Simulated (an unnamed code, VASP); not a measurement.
## One calculation of AlNi, two programs

```xyz
2
Lattice="1.8991 -1.9133 0.0000 1.8991 1.9133 0.0000 0.0000 0.0000 3.0362" Properties=species:S:1:pos:R:3 pbc="T T T"
Ni    1.8991    0.0000    1.5181
Al    0.0000    0.0000    0.0000
```

Change from the starting cell: volume scaled by 0.94.

Alike in both runs: task single point; functional PBEsol; k mesh 10 × 10 × 9; occupations fermi-dirac, width 0.05 eV; collinear spin.

```csv
,VASP,unnamed code
version,VASP 6.6.1,unnamed code
potentials or method,"VASP PAW PBE potentials, release 64 (Ni, Al), cutoff 520 eV","all-electron LAPW, scalar-relativistic"
```

|  | VASP | unnamed code | unnamed code less VASP |
| --- | --- | --- | --- |
| gap on the k mesh at the Fermi level (eV) | none | none | - |
| pressure (GPa) | 13.0 | 12.7 | -0.28 |
| traceless stress, the component that is largest in VASP (GPa) | -5.72 | -5.53 | +0.185 |
| net moment per atom (μB) | 0.00 | 0.00 | 0.000 |

VASP's potentials were made for PBE, not for PBEsol. A gap of «none» marks a metal or a gap that the smearing closes. The unnamed code ran all-electron here, and VASP with PAW potentials.

Cost of the runs:

|  | VASP | unnamed code |
| --- | --- | --- |
| wall time | not given | 27 s |
| run on | 1 core | 2 threads |
| processor | Intel Xeon Platinum 8488C (Sapphire Rapids) | AMD EPYC 7R43 (Zen 3) |
| launch command | `mpirun -np 1 vasp_std > vasp.out` | `dft run input.yaml --threads 2 --pin off --max-ram 6144MiB --backend cpu --events-out ev --progress --plain --runs-dir out` |

Each time is that of a single run on a host shared with other jobs, which can slow it. A time includes anything else that the run computed. The unnamed code was a development build.
